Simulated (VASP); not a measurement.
# TePb (Fm-3m) in VASP: notebook

Runs on TePb. Level: LDA. Tasks: elastic constants.

Program: VASP 6.6.1. These are calculated values, not measurements. Logs are shortened: lines on timing, memory, paths and dates and some standing lists are left out, and cuts for length are marked.

## 1. The cell of the first run

The structure is cubic, space group Fm-3m (No. 225). The conventional cell has a = 6.151 Å, b = 6.151 Å, c = 6.151 Å, α = 90.00°, β = 90.00°, γ = 90.00°. Within 4.0 Å of Te (site symmetry m-3m) lie 6 Pb at 3.08 Å. Within 4.0 Å of Pb (site symmetry m-3m) lie 6 Te at 3.08 Å.

## 2. Elastic constants, LDA

The input, INCAR:

```
SYSTEM = TePb
PREC     = Accurate       ! precision mode
ENCUT    = 600            ! plane-wave cutoff, eV
EDIFF    = 1E-8           ! SCF threshold, eV
ISMEAR   = 0              ! smearing method
SIGMA    = 0.01           ! smearing width, eV
LREAL    = .False.        ! projectors in reciprocal space
LASPH    = .True.         ! aspherical terms in the spheres
NELM     = 100            ! most SCF steps
ALGO     = Normal         ! electronic algorithm
ISIF     = 3              ! what is computed and relaxed
LWAVE    = .False.        ! write WAVECAR
LCHARG   = .False.        ! write CHGCAR
GGA      = CA             ! functional
IBRION   = 6              ! ionic algorithm
NFREE    = 2            
POTIM    = 0.015          ! step
NSW      = 1              ! ionic steps
```

The input, KPOINTS:

```
regular mesh
0
Gamma
  6 6 6
  0 0 0
```

The input, POSCAR:

```
TePb
1.0
    0.0000000000      3.0755994117      3.0755994117
    3.0755994117      0.0000000000      3.0755994117
    3.0755994117      3.0755994117      0.0000000000
Te Pb
1 1
Direct
    0.5000000000      0.5000000000      0.5000000000
    0.0000000000      0.0000000000      0.0000000000
```

Potentials or basis: VASP PAW LDA potentials, release 64 (Te, Pb_d).

On the command line:

```sh
> cat potpaw_LDA.64/Te/POTCAR potpaw_LDA.64/Pb_d/POTCAR > POTCAR
> mpirun -np 1 vasp_std > vasp.out
```

OUTCAR:

```text
SYSTEM = TePb
   PREC = Accurate
   ENCUT = 600
   EDIFF = 1E-8
   ISMEAR = 0
   LREAL = .False.
   LASPH = .True.
   NELM = 100
   ISIF = 3
   GGA = CA
   IBRION = 6
   NFREE = 2
   POTIM = 0.015
   NSW = 1

 ion  position               nearest neighbor table
   1  0.500  0.500  0.500-   2 3.08   2 3.08   2 3.08   2 3.08   2 3.08   2 3.08
   2  0.000  0.000  0.000-   1 3.08   1 3.08   1 3.08   1 3.08   1 3.08   1 3.08

  LATTYP: Found a face centered cubic cell.
 ALAT       =     6.1511988234

  Lattice vectors:

 A1 = (   0.0000000000,   3.0755994117,   3.0755994117)
 A2 = (   3.0755994117,   0.0000000000,   3.0755994117)
 A3 = (   3.0755994117,   3.0755994117,   0.0000000000)

Analysis of symmetry for initial positions (statically):
=====================================================================
 Subroutine PRICEL returns:
 Original cell was already a primitive cell.

 Routine SETGRP: Setting up the symmetry group for a
 face centered cubic supercell.

 Subroutine GETGRP returns: Found 48 space group operations
 (whereof 48 operations were pure point group operations)
 out of a pool of 48 trial point group operations.

The static configuration has the point symmetry O_h .

Analysis of symmetry for dynamics (positions and initial velocities):
=====================================================================
 Subroutine PRICEL returns:
 Original cell was already a primitive cell.

 Routine SETGRP: Setting up the symmetry group for a
 face centered cubic supercell.

 Subroutine GETGRP returns: Found 48 space group operations
 (whereof 48 operations were pure point group operations)
 out of a pool of 48 trial point group operations.

The dynamic configuration has the point symmetry O_h .

 Subroutine INISYM returns: Found 48 space group operations
 (whereof 48 operations are pure point group operations),
 and found     1 'primitive' translations

----------------------------------------------------------------------------------------

                                     Primitive cell

  volume of cell :      58.1861

  direct lattice vectors                    reciprocal lattice vectors
     0.000000000  3.075599412  3.075599412    -0.162569936  0.162569936  0.162569936
     3.075599412  0.000000000  3.075599412     0.162569936 -0.162569936  0.162569936
     3.075599412  3.075599412  0.000000000     0.162569936  0.162569936 -0.162569936

  length of vectors
     4.349554400  4.349554400  4.349554400     0.281579389  0.281579389  0.281579389

  position of ions in fractional coordinates (direct lattice)
     0.500000000  0.500000000  0.500000000
     0.000000000  0.000000000  0.000000000

  ion indices of the primitive-cell ions
   primitive index   ion index
                 1           1
                 2           2

----------------------------------------------------------------------------------------

 KPOINTS: regular mesh

Automatic generation of k-mesh.
 Grid dimensions read from file:
 generate k-points for:    6    6    6

 Generating k-lattice:

  Cartesian coordinates                     Fractional coordinates (reciprocal lattice)
[... 103 lines left out ...]

  FORCE on cell =-STRESS in cart. coord.  units (eV):
  Direction    XX          YY          ZZ          XY          YZ          ZX
  --------------------------------------------------------------------------------------
  -------------------------------------------------------------------------------------
  Total        2.5930151      2.5930151      2.5930151      0.0000000      0.0000000     -0.0000000
  in kB       71.3996888     71.3996888     71.3996888      0.0000000      0.0000000     -0.0000000
  external PRESSURE =      71.3996888 kB  Pullay stress =       0.0000000 kB
[... 89 lines left out ...]
  FREE ENERGIE OF THE ION-ELECTRON SYSTEM (eV)
  ---------------------------------------------------
  free  energy   TOTEN  =        -8.5878710038 eV

  energy  without entropy=       -8.5878710038  energy(sigma->0) =       -8.58787100

[... ionic steps 4 to 14 ...]

--------------------------------------- Ionic step       15  -------------------------------------------

 number of electron      20.0000002 magnetization

------------------------ aborting loop because EDIFF is reached ----------------------------------------
[... 67 lines left out ...]
--------------------------------------- Ionic step       17  -------------------------------------------

 number of electron      20.0000001 magnetization

 Free energy of the ion-electron system (eV)
  ---------------------------------------------------
  ext. energy  EPLUGINS =         0.00000000
  ---------------------------------------------------
  free energy    TOTEN  =        -8.63612265 eV

  energy without entropy =       -8.63612265  energy(sigma->0) =       -8.63612265

 E-fermi :   7.6058     XC(G=0): -10.2381

 val. band max:        7.5641769618   @ k =   0.5000   0.0000   0.0000
 cond. band min:       7.8327091375   @ k =   0.5000   0.0000   0.0000
 fundamental gap:      0.2685321757
 Fermi energy:         7.6057559977

 k-point     1 :       0.0000    0.0000    0.0000
  band No.  band energies     occupation
      1      -9.5137      2.00000
      2      -9.5136      2.00000
      3      -9.4859      2.00000
      4      -9.4859      2.00000
      5      -9.4859      2.00000
      6      -5.9087      2.00000
      7       2.2418      2.00000
      8       5.5481      2.00000
      9       5.5487      2.00000
     10       5.5487      2.00000
     11      11.6206      0.00000
     12      11.6206      0.00000
     13      11.6231      0.00000
     14      12.9212      0.00000
[... 377 lines left out ...]
      1      -9.5960      2.00000
      2      -9.5241      2.00000
      3      -9.4795      2.00000
      4      -9.4600      2.00000
      5      -9.4489      2.00000
      6      -3.5748      2.00000
      7      -1.4538      2.00000
      8       2.5165      2.00000
      9       4.8135      2.00000
     10       5.3475      2.00000
     11      10.4902      0.00000
     12      10.5350      0.00000
     13      13.2100      0.00000
     14      13.3291      0.00000

 [... further k-points ...]

------------------------ aborting loop because EDIFF is reached ----------------------------------------

  FORCE on cell =-STRESS in cart. coord.  units (eV):
  Direction    XX          YY          ZZ          XY          YZ          ZX
  --------------------------------------------------------------------------------------
  -------------------------------------------------------------------------------------
  Total        2.5977867      2.5920928      2.5920928      0.0000000     -0.0000000     -0.0000000
  in kB       71.5310782     71.3742950     71.3742950      0.0000000     -0.0000000     -0.0000000
  external PRESSURE =      71.4265561 kB  Pullay stress =       0.0000000 kB
[... 17 lines left out ...]
  FREE ENERGIE OF THE ION-ELECTRON SYSTEM (eV)
  ---------------------------------------------------
  free  energy   TOTEN  =        -8.6361226479 eV

  energy  without entropy=       -8.6361226479  energy(sigma->0) =       -8.63612265

 INTERNAL STRAIN TENSORS FROM STRAINED CELLS
 ============================================

 INTERNAL STRAIN TENSOR FOR ION    1 for displacements in x,y,z  (eV/Angst):
          X           Y           Z          XY          YZ          ZX
  --------------------------------------------------------------------------------
  x    -0.00000     0.00000    -0.00000     0.00000     0.00000     0.00000
  y     0.00000     0.00000     0.00000    -0.00000    -0.00000     0.00000
  z     0.00000    -0.00000    -0.00000     0.00000    -0.00000    -0.00000

 INTERNAL STRAIN TENSORS FROM DISPLACED ATOMS
 ============================================

 INTERNAL STRAIN TENSOR FOR ION    1 for displacements in x,y,z  (eV/Angst):
          X           Y           Z          XY          YZ          ZX
  --------------------------------------------------------------------------------
  x     0.00000     0.00000     0.00000     0.00000     0.00000     0.00000
  y     0.00000     0.00000     0.00000     0.00000     0.00000     0.00000
  z     0.00000     0.00000     0.00000     0.00000     0.00000     0.00000

 INTERNAL STRAIN TENSOR FOR ION    2 for displacements in x,y,z  (eV/Angst):
          X           Y           Z          XY          YZ          ZX
  --------------------------------------------------------------------------------
  x     0.00000     0.00000     0.00000     0.00000     0.00000     0.00000
  y     0.00000     0.00000     0.00000     0.00000     0.00000     0.00000
  z     0.00000     0.00000     0.00000     0.00000     0.00000     0.00000

 Eigenvectors and eigenvalues of the dynamical matrix
 ----------------------------------------------------

   1 f  =    2.054403 THz    12.908194 2PiTHz   68.527502 cm-1     8.496324 meV
             X         Y         Z           dx          dy          dz
      3.075599  3.075599  3.075599     0.785481   -0.000000    0.000000
      0.000000  0.000000  0.000000    -0.618886    0.000000    0.000000
[... 21 lines left out ...]
   6 f/i=    0.004010 THz     0.025193 2PiTHz    0.133747 cm-1     0.016583 meV
             X         Y         Z           dx          dy          dz
      3.075599  3.075599  3.075599    -0.437618    0.437618    0.000000
      0.000000  0.000000  0.000000    -0.555419    0.555419    0.000000

--------------------------------------------------------------------------------------------------------

 ELASTIC MODULI CONTR FROM IONIC RELAXATION (kBar)
 Direction    XX          YY          ZZ          XY          YZ          ZX
 --------------------------------------------------------------------------------
 XX           0.0000      0.0000      0.0000      0.0000      0.0000      0.0000
 YY           0.0000      0.0000      0.0000      0.0000      0.0000      0.0000
 ZZ           0.0000      0.0000      0.0000      0.0000      0.0000      0.0000
 XY           0.0000      0.0000      0.0000      0.0000      0.0000      0.0000
 YZ           0.0000      0.0000      0.0000      0.0000      0.0000      0.0000
 ZX           0.0000      0.0000      0.0000      0.0000      0.0000      0.0000
 --------------------------------------------------------------------------------

 TOTAL ELASTIC MODULI (kBar)
 Direction    XX          YY          ZZ          XY          YZ          ZX
 --------------------------------------------------------------------------------
 XX        2132.4178     33.3919     33.3919      0.0000      0.0000     -0.0000
 YY          33.3919   2132.4178     33.3919      0.0000      0.0000     -0.0000
 ZZ          33.3919     33.3919   2132.4178      0.0000     -0.0000      0.0000
 XY           0.0000      0.0000      0.0000    145.5553      0.0000     -0.0000
 YZ           0.0000      0.0000     -0.0000      0.0000    145.5553     -0.0000
 ZX          -0.0000     -0.0000      0.0000     -0.0000     -0.0000    145.5553
 --------------------------------------------------------------------------------
```

It took 3.7 min on 1 thread of Intel Xeon 6975P-C (Granite Rapids), shared host; peak memory 0.24 GiB.

Results:

- Elastic constants C11, C12, C44: 220, 10, 15 GPa
- Voigt bulk modulus: 80 GPa
- Highest phonon frequency at Γ, LO-TO splitting left out: 69 cm⁻¹

Phonon frequencies in cm⁻¹ (negative: imaginary):
```tsv
q point	frequencies
(0.000, 0.000, 0.000)	0 0 0 69 69 69
```

Elastic tensor in Voigt notation (GPa, in the Cartesian axes of the cell as first typed):
```
220  10  10   0   0   0
 10 220  10   0   0   0
 10  10 220   0   0   0
  0   0   0  15   0   0
  0   0   0   0  15   0
  0   0   0   0   0  15
```

Clamped-ion elastic tensor (GPa):
```
220  10  10   0   0   0
 10 220  10   0   0   0
 10  10 220   0   0   0
  0   0   0  15   0   0
  0   0   0   0  15   0
  0   0   0   0   0  15
```

On the elastic constants: the cell is under a pressure of 7.1 GPa, the mean of the first three numbers on OUTCAR's first "in kB" line. With IBRION = 6, VASP's tables follow a convention in which the nine constants of the upper-left block (C11, C12, …, C33) lack the cell's pressure, while stability, moduli and sound speeds follow from the slopes of stress against strain, which include it. So 7.1 GPa was added to those nine, and the others, such as C44, are unchanged. That makes C11 220 GPa in place of 213, and the Voigt bulk modulus 80 GPa in place of 73. The table in the OUTCAR excerpt is as VASP printed it.

Caveat: the cell is under stress, which shifts elastic constants; spin-orbit coupling is left out, which moves the levels of the heavy elements.

## 3. Elastic constants, LDA

This run uses another cell than the first one, of 30.31 Å³/atom.

The input, INCAR:

```
PREC = Accurate
ENCUT = 600
EDIFF = 1E-8
ISMEAR = 0
SIGMA = 0.01
LREAL = F
LASPH = T
NELM = 100
ALGO = Normal
ISIF = 3
LWAVE = F
LCHARG = T
NBANDS = 17
IBRION = 6
NFREE = 2
POTIM = 0.015
NSW = 1
```

The input, KPOINTS:

```
regular mesh
0
Gamma
  6 6 6
```

The input, POSCAR:

```
TePb
1.0
    0.0000000000      3.1180622003      3.1180622003
    3.1180622003      0.0000000000      3.1180622003
    3.1180622003      3.1180622003      0.0000000000
Te Pb
1 1
Direct
    0.5000000000      0.5000000000      0.5000000000
    0.0000000000      0.0000000000      0.0000000000
```

Potentials or basis: VASP PAW LDA potentials, release 64 (Te, Pb_d).

On the command line:

```sh
> cat potpaw_LDA.64/Te/POTCAR potpaw_LDA.64/Pb_d/POTCAR > POTCAR
> mpirun -np 1 vasp_std > vasp.out
```

Wall time 4.6 min (1 thread of Intel Xeon 6975P-C (Granite Rapids), shared host); peak memory 0.3 GiB.

It converged, with:

* Elastic constants C11, C12, C44: 187, 8, 15 GPa
* Voigt bulk modulus: 68 GPa
* Highest phonon frequency at Γ, LO-TO splitting left out: 59 cm⁻¹

Phonon frequencies in cm⁻¹ (negative: imaginary):
```csv
q point,frequencies
"(0.000, 0.000, 0.000)",0 0 0 59 59 59
```

Elastic tensor in Voigt notation (GPa, in the Cartesian axes of the cell as first typed):
```
187   8   8   0   0   0
  8 187   8   0   0   0
  8   8 187   0   0   0
  0   0   0  15   0   0
  0   0   0   0  15   0
  0   0   0   0   0  15
```

Clamped-ion elastic tensor (GPa):
```
187   8   8   0   0   0
  8 187   8   0   0   0
  8   8 187   0   0   0
  0   0   0  15   0   0
  0   0   0   0  15   0
  0   0   0   0   0  15
```

On the elastic constants: here the cell is under a pressure of 4.1 GPa, so 4.1 GPa was added to the nine constants of the upper-left block (C11, C12, …, C33). That makes C11 187 GPa in place of 183, and the Voigt bulk modulus 68 GPa in place of 64.

Caveat: the cell is under stress, which shifts elastic constants; spin-orbit coupling is left out, which moves the levels of the heavy elements.

## 4. Elastic constants, LDA

This run uses another cell than the first one, of 31.29 Å³/atom.

The input, INCAR:

```
ALGO = Normal
EDIFF = 1E-8
ENCUT = 600
IBRION = 6
ISIF = 3
ISMEAR = 0
LASPH = T
LCHARG = T
LREAL = F
LWAVE = F
NBANDS = 17
NELM = 60
NFREE = 2
NSW = 1
POTIM = 0.015
PREC = Accurate
SIGMA = 0.01
```

The input, KPOINTS:

```
k-points
0
Gamma
  6 6 6
```

The input, POSCAR:

```
TePb
1.0
    0.0000000000      3.1510822474      3.1510822474
    3.1510822474      0.0000000000      3.1510822474
    3.1510822474      3.1510822474      0.0000000000
Te Pb
1 1
Direct
    0.5000000000      0.5000000000      0.5000000000
    0.0000000000      0.0000000000      0.0000000000
```

On the command line:

```sh
> cat potpaw_LDA.64/Te/POTCAR potpaw_LDA.64/Pb_d/POTCAR > POTCAR
> mpirun -np 1 vasp_std > vasp.out
```

Run time: 4.8 min. Hardware: 1 thread of Intel Xeon 6975P-C (Granite Rapids), shared host; peak memory 0.3 GiB.

The run converged. Its results:

```
Elastic constants C11, C12, C44                         : 164, 7, 15 GPa
Voigt bulk modulus                                      : 59 GPa
Highest phonon frequency at Γ, LO-TO splitting left out : 50 cm⁻¹
```

Phonon frequencies in cm⁻¹ (negative: imaginary):
```
              q point     frequencies
(0.000, 0.000, 0.000)  0 0 0 50 50 50
```

Elastic tensor in Voigt notation (GPa, in the Cartesian axes of the cell as first typed):
```
164   7   7   0   0   0
  7 164   7   0   0   0
  7   7 164   0   0   0
  0   0   0  15   0   0
  0   0   0   0  15   0
  0   0   0   0   0  15
```

Clamped-ion elastic tensor (GPa):
```
164   7   7   0   0   0
  7 164   7   0   0   0
  7   7 164   0   0   0
  0   0   0  15   0   0
  0   0   0   0  15   0
  0   0   0   0   0  15
```

On the elastic constants: here the cell is under a pressure of 2.1 GPa, so 2.1 GPa was added to the nine constants of the upper-left block (C11, C12, …, C33). That makes C11 164 GPa in place of 161, and the Voigt bulk modulus 59 GPa in place of 57.

Caveat: the cell is under stress, which shifts elastic constants; spin-orbit coupling is left out, which moves the levels of the heavy elements.
